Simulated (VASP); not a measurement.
Write the native input for VASP 6.6.1 that does the following.

```
Task                   : single point
Functional             : PBEsol
Potentials or basis    : VASP PAW PBE potentials, release 64 (Ac, Os, Si)
Cutoff                 : 520 eV
k mesh                 : 8 × 8 × 8
Occupations            : gaussian, width 0.05 eV
Spin                   : no spin polarisation
Dipole correction      : no
Further INCAR settings : ALGO = Normal; EDIFF = 1e-06; NBANDS = 18
```

The structure of AcSiOs lies in POSCAR:

```
AcSiOs
1.0
    4.1365014446      0.0000000000      0.0000000000
   -2.0682507223      3.5823153339      0.0000000000
    0.0000000000      0.0000000000      4.5919758776
Ac Os Si
1 1 1
Direct
    0.0000000000      0.0000000000      0.0000000000
    0.6666666667      0.3333333333      0.5000000000
    0.3333333333      0.6666666667      0.5000000000
```

The input as run:

INCAR

```
SYSTEM = AcSiOs
PREC = Accurate
ENCUT = 520
EDIFF = 1E-6
ISMEAR = 0
SIGMA = 0.05
LREAL = .FALSE.
LASPH = .TRUE.
NELM = 100
ALGO = Normal
ISIF = 2
LWAVE = .FALSE.
LCHARG = .FALSE.
GGA = PS
NBANDS = 18
```

KPOINTS

```
Automatic mesh
0
G
  8 8 8
  0 0 0
```

Potentials or basis: VASP PAW PBE potentials, release 64 (Ac, Os, Si).

Launch:

```console
$ cat potpaw_PBE.64/Ac/POTCAR potpaw_PBE.64/Os/POTCAR potpaw_PBE.64/Si/POTCAR > POTCAR
$ mpirun -np 1 vasp_std > vasp.out
```

It gave:

- Pressure: 0.2 GPa
- Band gap on the k mesh: zero (an odd number of electrons rules out a gap without spin polarisation)

Caveat: the PAW data sets were made with another functional, which shifts forces and pressure a little; spin-orbit coupling is left out, which moves the levels of the heavy elements.

It took 56 s on 1 thread of Intel(R) Xeon(R) Platinum 8375C CPU @ 2.90GHz (Ice Lake) (shared host), peak memory 0.25 GiB.
